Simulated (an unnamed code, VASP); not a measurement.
## Ta2N in VASP and in the unnamed code

Contents of INCAR:

```
SYSTEM = Ta2N
PREC = Accurate
ENCUT = 700
EDIFF = 1E-6
ISMEAR = 0
SIGMA = 0.15
LREAL = .FALSE.
LASPH = .TRUE.
NELM = 120
ALGO = Normal
ISIF = 2
LWAVE = .FALSE.
LCHARG = .FALSE.
GGA = PS
NBANDS = 22
GGA_COMPAT = .FALSE.
```

The input KPOINTS:

```
Automatic mesh
0
G
  18 18 10
  0 0 0
```

File POSCAR:

```
Ta2N
1.0
    3.0855259741      0.0000000000      0.0000000000
   -1.5427629871      2.6721438776      0.0000000000
    0.0000000000      0.0000000000      4.4172389846
Ta N
2 1
Direct
    0.6666666667      0.3333333333      0.7463700642
    0.3333333333      0.6666666667      0.2536299358
    0.0000000000      0.0000000000      0.0000000000
```

Input for the unnamed code:

```yaml
crystal:
  lattice:
    - [3.0855259741, 0.0, 0.0]
    - [-1.5427629871, 2.6721438776, 0.0]
    - [0.0, 0.0, 4.4172389846]
  atoms:
    - { symbol: Ta, position: [0.6666666667, 0.3333333333, 0.7463700642] }
    - { symbol: Ta, position: [0.3333333333, 0.6666666667, 0.2536299358] }
    - { symbol: "N", position: [0.0, 0.0, 0.0] }
basis:
  ecutwfc: 520.0
kpoints:
  mp_grid: { grid: [18, 18, 10] }
hamiltonian:
  xc: pbesol
  pseudopotentials: { kind: paw, paw: { folder: soft_1 } }
scf:
  occupations: { method: gaussian, width: 0.15 }
output:
  forces: true
  stress: true
  eigenvalues: true
```

Alike in both runs: task single point; functional PBEsol; k mesh 18 × 18 × 10; occupations gaussian, width 0.15 eV; no spin polarisation.

|  | VASP | unnamed code |
| --- | --- | --- |
| version | VASP 6.6.1 | unnamed code |
| potentials or method | VASP PAW PBE potentials, release 64 (Ta_sv_GW, N) | scalar-relativistic, plane waves, PAW |
| plane-wave cutoff (eV) | 700 | 520 |
| valence electrons in the cell | 31 | 31 |

The unnamed code gave:

```
gap on the k mesh at the Fermi level (eV) : none
rms of the force components (eV/Å)        : 0.088
```

Problem. Which values does VASP return?

Solution. gap on the k mesh at the Fermi level (eV): none; rms of the force components (eV/Å): 0.061.

VASP's potentials were made for PBE, not for PBEsol, and the unnamed code warns of the same on its side. Atom by atom the forces differ by 0.027 eV/Å (rms over components). A gap of «none» marks a metal or a gap that the smearing closes. With one functional, cell and mesh, what is left measures potentials, basis and numerics.

Neither program's run includes spin-orbit coupling.

How long it took:

- unnamed code: 4.4 s of wall time on 2 threads of an Intel Xeon 6975P-C (Granite Rapids), started by `dft run input.yaml --threads 2 --pin off --max-ram 4096MiB --backend cpu --events-out ev --progress --plain --runs-dir out`.

Each time is that of a single run on a host shared with other jobs, which can slow it. A time includes anything else that the run computed. The unnamed code was a development build. These times show the scale of the cost.
